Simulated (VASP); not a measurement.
## ZnS: relaxation of shape and atoms at fixed volume with PBE

ZnS:

```
Zn S
1.0
     3.81100    0.00000    0.00000
    -1.90550    3.30042    0.00000
     0.00000    0.00000    6.23400
Zn S
2 2
Direct
  0.33333 0.66667 0.00000
  0.66667 0.33333 0.50000
  0.33333 0.66667 0.38500
  0.66667 0.33333 0.88500
```

```json
{
 "Program": "VASP 6.6.1",
 "Task": "relaxation of shape and atoms at fixed volume",
 "Functional": "PBE",
 "Potentials or basis": "VASP PAW PBE potentials, release 64 (Zn, S)",
 "Cutoff": "500 eV",
 "k mesh": "8 × 8 × 4",
 "Occupations": "gaussian, width 0.05 eV",
 "Spin": "no spin polarisation",
 "Dipole correction": "no",
 "Further INCAR settings": "ALGO = Normal; EDIFF = 1e-07; IBRION = 2; EDIFFG = -0.015; NSW = 60; ISIF = 4"
}
```

| Property | Result |
| --- | --- |
| Energy gained by relaxing | 5.4 meV/atom |
| Ionic steps | 7 |
| Pressure after relaxing | 2.3 GPa |
| Largest force after relaxing | 0.010 eV/Å |
| Band gap on the k mesh | 2.21 eV |

Forces on the atoms (eV/Å):
```
Zn   0.000  0.000  0.010
Zn   0.000  0.000  0.010
S    0.000  0.000 -0.010
S    0.000  0.000 -0.010
```

Stress tensor (GPa, compression positive):
```
2.35 0.00 0.00
0.00 2.35 0.00
0.00 0.00 2.23
```

Step by step:
```csv
step,energy change (eV),largest force (eV/Å),pressure (GPa),volume (Å³)
1,0.0000,0.3227,2.49,78.41
2,-0.0162,0.1010,2.33,78.41
3,-0.0164,0.0688,2.34,78.41
4,-0.0192,0.0430,2.33,78.41
5,-0.0217,0.0161,2.32,78.41
6,-0.0217,0.0143,2.31,78.41
7,-0.0217,0.0099,2.31,78.41
```

Final structure:
```
CELL_PARAMETERS angstrom
3.80612 0.00000 0.00000
-1.90306 3.29619 0.00000
0.00000 0.00000 6.25000
ATOMIC_POSITIONS crystal
Zn 0.33333 0.66667 0.00532
Zn 0.66667 0.33333 0.50532
S 0.33333 0.66667 0.37968
S 0.66667 0.33333 0.87968
```

Levels at points of the mesh, in eV from the valence-band top:
```
           k point  band 16  band 17  band 18  band 19  band 20  band 21
(0.00, 0.00, 0.00)    -0.08     0.00     0.00     2.21     3.11     6.31
(0.50, 0.00, 0.00)    -2.24    -1.69    -0.89     3.67     4.25     5.11
(0.00, 0.00, 0.50)    -0.47    -0.47    -0.47     3.57     3.57     6.77
(0.50, 0.00, 0.50)    -1.64    -1.62    -1.62     3.54     3.54     5.22
```

Run time: 7.7 min on 1 thread of Intel Xeon 8259CL (shared host), peak memory 0.18 GiB.

Expect the measured gap to be larger: semilocal functionals such as PBE lack the derivative discontinuity.
